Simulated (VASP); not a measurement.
Input of a VASP 6.6.1 run:

File POSCAR:

```
CaO
1.0
    0.0000000000      2.3975501136      2.3975501136
    2.3975501136      0.0000000000      2.3975501136
    2.3975501136      2.3975501136      0.0000000000
Ca O
1 1
Direct
    0.0000000000      0.0000000000      0.0000000000
    0.5000000000      0.5000000000      0.5000000000
```

The input INCAR.step1:

```
ALGO = Normal
EDIFF = 1E-5
ENCUT = 520
GGA = PE
ISIF = 2
ISMEAR = 0
LASPH = T
LCHARG = F
LREAL = F
LWAVE = T
NBANDS = 15
NELM = 100
PREC = Accurate
SIGMA = 0.01
```

INCAR.step2

```
ALGO = Normal
EDIFF = 1E-6
ENCUT = 520
GGA = PE
HFSCREEN = 0.2079
ISIF = 2
ISMEAR = 0
ISTART = 1
LASPH = T
LCHARG = F
LHFCALC = T
LREAL = F
LWAVE = F
NBANDS = 15
NELM = 100
PREC = Accurate
PRECFOCK = Normal
SIGMA = 0.01
```

Contents of KPOINTS:

```
k-points
0
Gamma
  6 6 6
```

Potentials or basis: VASP PAW PBE potentials, release 64 (Ca_sv, O).

The run is started by

```console
$ cat potpaw_PBE.64/Ca_sv/POTCAR potpaw_PBE.64/O/POTCAR > POTCAR
$ cp INCAR.step1 INCAR
$ mpirun -np 1 vasp_std > vasp.out
$ cp INCAR.step2 INCAR
$ mpirun -np 1 vasp_std > vasp.out
```

(1) What does it give for the pressure?

(2) Estimate the band gap on the k mesh.

Answers

(1) 1.0 GPa.

(2) 5.29 eV (least direct gap 5.72 eV).

Caveat: the PAW data sets were made with another functional, which shifts forces and pressure a little.

Timing: the HSE06 single point behind this (2 atoms in its input) needed 24 min of wall time on one MPI rank of Intel Xeon Platinum 8259CL (Skylake/Cascade Lake). The host was shared, so the time is rough.
